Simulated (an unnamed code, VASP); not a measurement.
# Two plane-wave programs on Hf2H3

```
CELL_PARAMETERS angstrom
1.55325 0.89677 7.54790
-1.55325 0.89677 7.54790
0.00000 -1.79353 7.54790
ATOMIC_POSITIONS crystal
Hf 0.39193 0.39193 0.39193
Hf 0.60807 0.60807 0.60807
H 0.00000 0.00000 0.00000
H 0.22780 0.22780 0.22780
H 0.77220 0.77220 0.77220
```

Alike in both runs: functional PBE; k mesh 12 × 12 × 12; occupations gaussian, width 0.1 eV; no spin polarisation.

The unnamed code relaxed the structure, and its values are those at the end. VASP's run is a single point on that final structure, the one shown.

```csv
,VASP,unnamed code
version,VASP 6.6.1,unnamed code
potentials or method,"VASP PAW PBE potentials, release 64 (Hf_pv, H)","scalar-relativistic, plane waves, PAW"
plane-wave cutoff (eV),520,420
valence electrons in the cell,23,55
```

VASP gave:

```
gap on the k mesh at the Fermi level (eV) : none
pressure (GPa)                            : -0.5
rms of the force components (eV/Å)        : 0.013
```

Which values does the unnamed code return?

gap on the k mesh at the Fermi level (eV): none; pressure (GPa): 0.0; rms of the force components (eV/Å): 0.000.

A gap of «none» marks a metal or a gap that the smearing closes. VASP's potentials hold 23 valence electrons a cell and the unnamed code's 55, so a difference there can come from the potentials and not from the codes.

Neither program's run includes spin-orbit coupling.

Run times:

|  | unnamed code | VASP |
| --- | --- | --- |
| wall time | 189 s | not given |
| run on | 1 thread | 1 core |
| processor | Arm Neoverse V1 | Intel Xeon Platinum 8559C (Emerald Rapids) |
| launch command | `dft run input.yaml --threads 1 --pin off --max-ram 2560MiB --backend cpu --events-out ev --progress --plain --runs-dir out` | `mpirun -np 1 vasp_std > vasp.out` |

Each run was timed once on a shared host, so it is rough. The unnamed code's time covers its whole relaxation, of 8 steps. The unnamed code was a development build. These times show the scale of the cost.
